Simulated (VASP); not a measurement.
Write the native input for VASP 6.6.1 that does the following.

```
Task                   : single point
Functional             : PBE
Potentials or basis    : VASP PAW PBE potentials, release 64 (Mg, Cd, S)
Cutoff                 : 600 eV
k mesh                 : 12 × 12 × 4
Occupations            : gaussian, width 0.1 eV
Spin                   : no spin polarisation
Dipole correction      : no
Further INCAR settings : ALGO = Normal; EDIFF = 1e-06; NBANDS = 29
```

The structure of MgCdS lies in POSCAR:

```
MgCdS
1.0
    4.0885507284     -0.0000000027      0.0000000000
   -2.0442753619      3.5407887969      0.0000000000
    0.0000000000      0.0000000000     13.2861502907
Mg Cd S
2 2 2
Direct
    0.3333333333      0.6666666667      0.2500000000
    0.6666666667      0.3333333333      0.7500000000
    0.0000000000      0.0000000000      0.0000000000
    0.0000000000      0.0000000000      0.5000000000
    0.3333333333      0.6666666667      0.7500000000
    0.6666666667      0.3333333333      0.2500000000
```

The cell was generated, and may not be a known phase.

One way to write it, as run:

INCAR

```
PREC = Accurate
ENCUT = 600
EDIFF = 1E-6
ISMEAR = 0
SIGMA = 0.1
LREAL = F
LASPH = T
NELM = 120
ALGO = Normal
ISIF = 2
LWAVE = F
LCHARG = F
GGA = PE
NBANDS = 29
GGA_COMPAT = F
```

KPOINTS

```
Automatic mesh
0
Gamma
  12 12 4
```

Potentials or basis: VASP PAW PBE potentials, release 64 (Mg, Cd, S).

The run is started by

```sh
$ cat potpaw_PBE.64/Mg/POTCAR potpaw_PBE.64/Cd/POTCAR potpaw_PBE.64/S/POTCAR > POTCAR
$ mpirun -np 1 vasp_std > vasp.out
```

It gave:

```yaml
Pressure: -0.1 GPa
Band_gap_on_the_k_mesh: 0.93 eV (least direct gap 1.67 eV)
```

Run time: 13 min on 1 thread of Oxide Virtual Turin-like Processor, on a shared host, peak memory 0.59 GiB.
